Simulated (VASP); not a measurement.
# Te2Mo (P6_3/mmc) in VASP: single point with PBE

Aim: the single point of Te2Mo with PBE.

Everything below comes from runs of VASP 6.6.1. Logs are shortened: lines on timing, memory, paths and dates and some standing lists are left out, and cuts for length are marked.

**1. The cell of the first run**

Symmetry: P6_3/mmc, No. 194, hexagonal system. Conventional cell: a = 3.520 Å, b = 3.520 Å, c = 13.970 Å, α = 90.00°, β = 90.00°, γ = 120.00°. Mo (site symmetry -6m2) has 6 Te at 2.72 Å and 6 Mo at 3.52 Å within 3.6 Å. Within 3.7 Å of Te (site symmetry 3m) lie 3 Mo at 2.72 Å and 7 Te at 3.52 to 3.63 Å.

**2. Single point, PBE**

Input file INCAR:

```
ALGO = Normal
EDIFF = 1E-6
ENCUT = 500
GGA = PE
GGA_COMPAT = F
ISIF = 2
ISMEAR = 0
LASPH = T
LCHARG = F
LREAL = F
LWAVE = F
NBANDS = 35
NELM = 120
PREC = Accurate
SIGMA = 0.01
```

Input file KPOINTS:

```
k-points
0
Gamma
  12 12 4
```

Input file POSCAR:

```
Te2Mo
1.0
    3.5200000000      0.0000000000      0.0000000000
   -1.7600000000      3.0484094213      0.0000000000
    0.0000000000      0.0000000000     13.9700000000
Mo Te
2 4
Direct
    0.3333333333      0.6666666667      0.2500000000
    0.6666666667      0.3333333333      0.7500000000
    0.6666666667      0.3333333333      0.3798236293
    0.6666666667      0.3333333333      0.1201763707
    0.3333333333      0.6666666667      0.8798236293
    0.3333333333      0.6666666667      0.6201763707
```

Potentials or basis: VASP PAW PBE potentials, release 64 (Mo_sv, Te).

The run is started by

```sh
> cat potpaw_PBE.64/Mo_sv/POTCAR potpaw_PBE.64/Te/POTCAR > POTCAR
> mpirun -np 1 vasp_std > vasp.out
```

OUTCAR:

```text
EDIFF = 1E-6
   ENCUT = 500
   GGA = PE
   ISIF = 2
   ISMEAR = 0
   LASPH = T
   LREAL = F
   NELM = 120
   PREC = Accurate

 ion  position               nearest neighbor table
   1  0.333  0.667  0.250-   3 2.72   4 2.72   3 2.72   4 2.72   3 2.72   4 2.72
   2  0.667  0.333  0.750-   5 2.72   6 2.72   5 2.72   6 2.72   5 2.72   6 2.72
   3  0.667  0.333  0.380-   1 2.72   1 2.72   1 2.72   4 3.63
   4  0.667  0.333  0.120-   1 2.72   1 2.72   1 2.72   3 3.63
   5  0.333  0.667  0.880-   2 2.72   2 2.72   2 2.72   6 3.63
   6  0.333  0.667  0.620-   2 2.72   2 2.72   2 2.72   5 3.63

  LATTYP: Found a hexagonal cell.
 ALAT       =     3.5200000000
 C/A-ratio  =     3.9687500000

  Lattice vectors:

 A1 = (   3.5200000000,   0.0000000000,   0.0000000000)
 A2 = (  -1.7600000000,   3.0484094213,   0.0000000000)
 A3 = (   0.0000000000,   0.0000000000,  13.9700000000)

Analysis of symmetry for initial positions (statically):
=====================================================================
 Subroutine PRICEL returns:
 Original cell was already a primitive cell.

 Routine SETGRP: Setting up the symmetry group for a
 hexagonal supercell.

 Subroutine GETGRP returns: Found 24 space group operations
 (whereof 12 operations were pure point group operations)
 out of a pool of 24 trial point group operations.

The static configuration has the point symmetry D_3d.
 The point group associated with its full space group is D_6h.

Analysis of symmetry for dynamics (positions and initial velocities):
=====================================================================
 Subroutine PRICEL returns:
 Original cell was already a primitive cell.

 Routine SETGRP: Setting up the symmetry group for a
 hexagonal supercell.

 Subroutine GETGRP returns: Found 24 space group operations
 (whereof 12 operations were pure point group operations)
 out of a pool of 24 trial point group operations.

The dynamic configuration has the point symmetry D_3d.
 The point group associated with its full space group is D_6h.

 Subroutine INISYM returns: Found 24 space group operations
 (whereof 12 operations are pure point group operations),
 and found     1 'primitive' translations

----------------------------------------------------------------------------------------

                                     Primitive cell

  volume of cell :     149.9037

  direct lattice vectors                    reciprocal lattice vectors
     3.520000000  0.000000000  0.000000000     0.284090909  0.164019963  0.000000000
    -1.760000000  3.048409421  0.000000000     0.000000000  0.328039926  0.000000000
     0.000000000  0.000000000 13.970000000     0.000000000  0.000000000  0.071581961

  length of vectors
     3.520000000  3.520000000 13.970000000     0.328039926  0.328039926  0.071581961

  position of ions in fractional coordinates (direct lattice)
     0.333333333  0.666666667  0.250000000
     0.666666667  0.333333333  0.750000000
     0.666666667  0.333333333  0.379823629
     0.666666667  0.333333333  0.120176371
     0.333333333  0.666666667  0.879823629
     0.333333333  0.666666667  0.620176371

  ion indices of the primitive-cell ions
   primitive index   ion index
                 1           1
                 2           2
                 3           3
                 4           4
                 5           5
                 6           6

----------------------------------------------------------------------------------------

 KPOINTS: k-points

Automatic generation of k-mesh.
 Grid dimensions read from file:
 generate k-points for:   12   12    4

 Generating k-lattice:

  Cartesian coordinates                     Fractional coordinates (reciprocal lattice)
     0.023674242  0.013668330  0.000000000     0.083333333  0.000000000  0.000000000
     0.000000000  0.027336660  0.000000000     0.000000000  0.083333333  0.000000000
     0.000000000  0.000000000  0.017895490     0.000000000  0.000000000  0.250000000

  Length of vectors
     0.027336660  0.027336660  0.017895490

  Shift w.r.t. Gamma in fractional coordinates (k-lattice)
     0.000000000  0.000000000  0.000000000

 Subroutine IBZKPT returns following result:
 ===========================================

 Found     57 irreducible k-points:

 Following reciprocal coordinates:
            Coordinates               Weight
  0.000000  0.000000  0.000000      1.000000
  0.083333 -0.000000  0.000000      6.000000
  0.166667 -0.000000  0.000000      6.000000
  0.250000 -0.000000  0.000000      6.000000
  0.333333 -0.000000  0.000000      6.000000
  0.416667 -0.000000  0.000000      6.000000
[... 16 lines left out ...]
  0.250000 -0.000000  0.250000     12.000000
  0.333333 -0.000000  0.250000     12.000000
 [... further k-points ...]
   k-points           NKPTS =     57   k-points in BZ     NKDIM =     57   number of bands    NBANDS=     35
   number of dos      NEDOS =    301   number of ions     NIONS =      6
   total plane-waves  NPLWV =  84672
   dimension x,y,z NGX =    28 NGY =   28 NGZ =  108
   dimension x,y,z NGXF=    56 NGYF=   56 NGZF=  216
   ions per type =               2   4
   NGX,Y,Z   is equivalent  to a cutoff of  13.22, 13.22, 12.85 a.u.
   NGXF,Y,Z  is equivalent  to a cutoff of  26.45, 26.45, 25.70 a.u.
 SYSTEM =  unknown system
   PREC   = accura    normal or accurate (medium, high low for compatibility)
   ISTART =      0    job   : 0-new  1-cont  2-samecut
   ICHARG =      2    charge: 1-file 2-atom 10-const
   ISPIN  =      1    spin polarized calculation?
   LNONCOLLINEAR =      F non collinear calculations
   LSORBIT =      F    spin-orbit coupling
   LASPH  =      T    aspherical Exc in radial PAW
   ENCUT  =  500.0 eV  36.75 Ry    6.06 a.u.   6.42  6.42 25.47*2*pi/ulx,y,z
   NELM   =    120;   NELMIN=  2; NELMDL= -5     # of ELM steps
   EDIFF  = 0.1E-05   stopping-criterion for ELM
   LREAL  =      F    real-space projection
   EDIFFG = 0.1E-04   stopping-criterion for IOM
   NSW    =      0    number of steps for IOM
   IBRION =     -1    ionic relax: 0-MD 1-quasi-New 2-CG
   NFREE  =      0    steps in history (QN), initial steepest desc. (CG)
   ISIF   =      2    stress and relaxation
   ISYM   =      2    0-nonsym 1-usesym 2-fastsym
   POTIM  = 0.5000    time-step for ionic-motion
   TEBEG  =    0.0;   TEEND  =   0.0 temperature during run
   PSTRESS=    0.0 pullay stress
   NELECT =      52.0000    total number of electrons
   NUPDOWN=      -1.0000    fix difference up-down
   EMIN   =  10.00;   EMAX   =-10.00  energy-range for DOS
   EFERMI =   0.00;   METHOD = LEGACY
   ISMEAR =     0;   SIGMA  =   0.01  broadening in eV -4-tet -1-fermi 0-gaus
   EFERMI_NEDOS =   21; number of points for ismear=-14 and -15
   IALGO  =     38    algorithm
   IMIX   =      4    mixing-type and parameters
     AMIX     =   0.40;   BMIX     =  1.00
     AMIX_MAG =   1.60;   BMIX_MAG =  1.00
  volume/ion in A,a.u.               =      24.98       168.60
  Fermi-wavevector in a.u.,A,eV,Ry     =   1.150284  2.173722 18.002600  1.323154
  Thomas-Fermi vector in A             =   2.286949
   LORBIT       =      0    0 simple, 1 ext, 2 COOP (PROOUT), +10 PAW based schemes
   GGA     = PE    functional components
   LHFCALC =     F    Hartree Fock is set to
   AEXX    =    0.0000 exact exchange contribution
   IVDW    =     0    specifies the selected vdW correction
   LEPSILON=     F    determine dielectric tensor
   LRPA    =     F    only Hartree local field effects (RPA)
 non-spin polarized calculation
 Gauss-broadening in eV      SIGMA  =   0.01
  energy-cutoff  :      500.00
  volume of cell :      149.90
 maximum number of plane-waves:      3843
 NGX is ok and might be reduce to    28

 number of electron      51.9999997 magnetization

 Free energy of the ion-electron system (eV)
  ---------------------------------------------------
  ext. energy  EPLUGINS =         0.00000000
  ---------------------------------------------------
  free energy    TOTEN  =       -35.99382498 eV

  energy without entropy =      -35.99382498  energy(sigma->0) =      -35.99382498

 E-fermi :   8.1951     XC(G=0): -10.4496

 val. band max:        8.1381112852   @ k =   0.0000   0.0000   0.0000
 cond. band min:       8.8835405041   @ k =   0.2500   0.1667   0.0000
 fundamental gap:      0.7454292190
 Fermi energy:         8.1951164785

 k-point     1 :       0.0000    0.0000    0.0000
  band No.  band energies     occupation
      1     -52.6786      2.00000
      2     -52.6786      2.00000
      3     -26.8429      2.00000
      4     -26.8429      2.00000
      5     -26.7174      2.00000
      6     -26.7174      2.00000
[... 27 lines left out ...]
     34      11.5073      0.00000
     35      13.8321      0.00000

 k-point     2 :       0.0833   -0.0000    0.0000
  band No.  band energies     occupation
      1     -52.6780      2.00000
      2     -52.6780      2.00000
      3     -26.8410      2.00000
      4     -26.8410      2.00000
      5     -26.7261      2.00000
      6     -26.7261      2.00000
[... 27 lines left out ...]
     34      11.3182      0.00000
     35      14.2730      0.00000

 k-point     3 :       0.1667   -0.0000    0.0000
  band No.  band energies     occupation
      1     -52.6762      2.00000
      2     -52.6762      2.00000
      3     -26.8358      2.00000
      4     -26.8358      2.00000
      5     -26.7498      2.00000
      6     -26.7498      2.00000
[... 27 lines left out ...]
     34      11.5202      0.00000
     35      14.5048      0.00000
[... 723 lines left out ...]
 k-point    23 :       0.2500   -0.0000    0.2500
  band No.  band energies     occupation
      1     -52.6738      2.00000
      2     -52.6738      2.00000
      3     -26.8287      2.00000
      4     -26.8287      2.00000
      5     -26.7819      2.00000
      6     -26.7819      2.00000
[... 27 lines left out ...]
     34      11.6786      0.00000
     35      14.2449      0.00000

 k-point    24 :       0.3333   -0.0000    0.2500
  band No.  band energies     occupation
      1     -52.6714      2.00000
      2     -52.6714      2.00000
      3     -26.8216      2.00000
      4     -26.8216      2.00000
      5     -26.8138      2.00000
      6     -26.8138      2.00000
[... 27 lines left out ...]
     34      11.7983      0.00000
     35      13.1522      0.00000

 [... further k-points ...]

------------------------ aborting loop because EDIFF is reached ----------------------------------------

  FORCE on cell =-STRESS in cart. coord.  units (eV):
  Direction    XX          YY          ZZ          XY          YZ          ZX
  --------------------------------------------------------------------------------------
  -------------------------------------------------------------------------------------
  Total        2.0185196      2.0185196      2.1357135      0.0000000     -0.0000000      0.0000000
  in kB       21.5740253     21.5740253     22.8265992      0.0000000     -0.0000000      0.0000000
  external PRESSURE =      21.9915499 kB  Pullay stress =       0.0000000 kB

 VOLUME and BASIS-vectors are now :
 -----------------------------------------------------------------------------
  energy-cutoff  :      500.00
  volume of cell :      149.90
      direct lattice vectors                 reciprocal lattice vectors
     3.520000000  0.000000000  0.000000000     0.284090909  0.164019963  0.000000000
    -1.760000000  3.048409421  0.000000000     0.000000000  0.328039926  0.000000000
     0.000000000  0.000000000 13.970000000     0.000000000  0.000000000  0.071581961

 POSITION                                       TOTAL-FORCE (eV/Angst)
 -----------------------------------------------------------------------------------
     -0.00000      2.03227      3.49250        -0.000000     -0.000000      0.000000
      1.76000      1.01614     10.47750         0.000000      0.000000      0.000000
      1.76000      1.01614      5.30614         0.000000      0.000000      0.021245
      1.76000      1.01614      1.67886        -0.000000      0.000000     -0.021245
     -0.00000      2.03227     12.29114        -0.000000     -0.000000      0.021245
     -0.00000      2.03227      8.66386        -0.000000     -0.000000     -0.021245
 -----------------------------------------------------------------------------------
    total drift:                               -0.000000      0.000000     -0.000000

  FREE ENERGIE OF THE ION-ELECTRON SYSTEM (eV)
  ---------------------------------------------------
  free  energy   TOTEN  =       -35.9938249754 eV

  energy  without entropy=      -35.9938249754  energy(sigma->0) =      -35.99382498
```

It took 5.9 min on 1 thread of Oxide Virtual Turin-like, shared host; peak memory 0.39 GiB.

What came out:

* Free energy: -35.9938 eV
* Pressure: 2.2 GPa
* Largest force: 0.021 eV/Å
* Band gap on the k mesh: 0.75 eV (least direct gap 1.05 eV)

Forces on the atoms (eV/Å):
```
Mo   0.000  0.000  0.000
Mo   0.000  0.000  0.000
Te   0.000  0.000  0.021
Te   0.000  0.000 -0.021
Te   0.000  0.000  0.021
Te   0.000  0.000 -0.021
```

Stress tensor (GPa, compression positive):
```
2.16 0.00 0.00
0.00 2.16 0.00
0.00 0.00 2.28
```

Levels at points of the mesh, in eV from the valence-band top:
```tsv
k point	band 23	band 24	band 25	band 26	band 27	band 28	band 29	band 30
(0.00, 0.00, 0.00)	-0.98	-0.98	-0.30	0.00	2.89	2.89	3.03	3.03
(0.50, 0.00, 0.00)	-1.00	-0.95	-0.59	-0.28	1.28	1.34	1.45	1.80
(0.00, 0.00, 0.50)	-1.00	-1.00	-0.08	-0.08	2.93	2.93	2.93	2.93
(0.50, 0.00, 0.50)	-0.96	-0.96	-0.44	-0.44	1.30	1.30	1.64	1.64
```

Caveat: spin-orbit coupling is left out, which moves the levels of the heavy elements; this functional lacks dispersion, which binds layers or chains, so the pressure and a relaxed spacing across them are unreliable. A k mesh can miss the band edges.
